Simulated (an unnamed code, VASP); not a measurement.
Sn: VASP beside the unnamed code

```
Sn
1.0
     3.28244   -1.89523    0.00000
     3.28244    1.89523    0.00000
    -2.12790    0.00000    5.40484
Sn
2
Direct
  0.83336 0.83336 0.00009
  0.16664 0.16664 0.99991
```

Alike in both runs: task single point; functional PBEsol; k mesh 14 × 14 × 8; occupations gaussian, width 0.1 eV; no spin polarisation.

```csv
,VASP,unnamed code
version,VASP 6.6.1,unnamed code
potentials or method,"VASP PAW PBE potentials, release 64 (Sn_d)","scalar-relativistic, plane waves, PAW"
plane-wave cutoff (eV),500,420
valence electrons in the cell,28,28
```

|  | VASP | unnamed code | unnamed code less VASP |
| --- | --- | --- | --- |
| gap on the k mesh at the Fermi level (eV) | none | none | - |
| pressure (GPa) | 60.2 | 59.8 | -0.40 |
| traceless stress, the component that is largest in VASP (GPa) | -60.70 | -60.29 | +0.407 |
| rms of the force components (eV/Å) | 0.010 | 0.010 | 0.0000 |

VASP's potentials were made for PBE, not for PBEsol. Atom by atom the forces differ by 0.000 eV/Å (rms over components). A gap of «none» marks a metal or a gap that the smearing closes. Both programs put the cell under a high pressure, so it lies far from rest at this level. The functional is the same, so the differences come from potentials, cutoffs and numerics.

Noted on VASP's run: the cell as given lies far from equilibrium.

How long it took:

|  | VASP | unnamed code |
| --- | --- | --- |
| wall time | not given | 36 s |
| run on | 1 core | 1 thread |
| processor | virtual AMD Turin | not recorded |
| launch command | `mpirun -np 1 vasp_std > vasp.out` | `dft run input.yaml --threads 1 --pin off --max-ram 1331MiB --backend cpu --events-out ev --progress --plain --runs-dir out` |

Each time is that of a single run on a host shared with other jobs, which can slow it. A run may also have computed things that aren't shown. The unnamed code was a development build. These times show the scale of the cost.
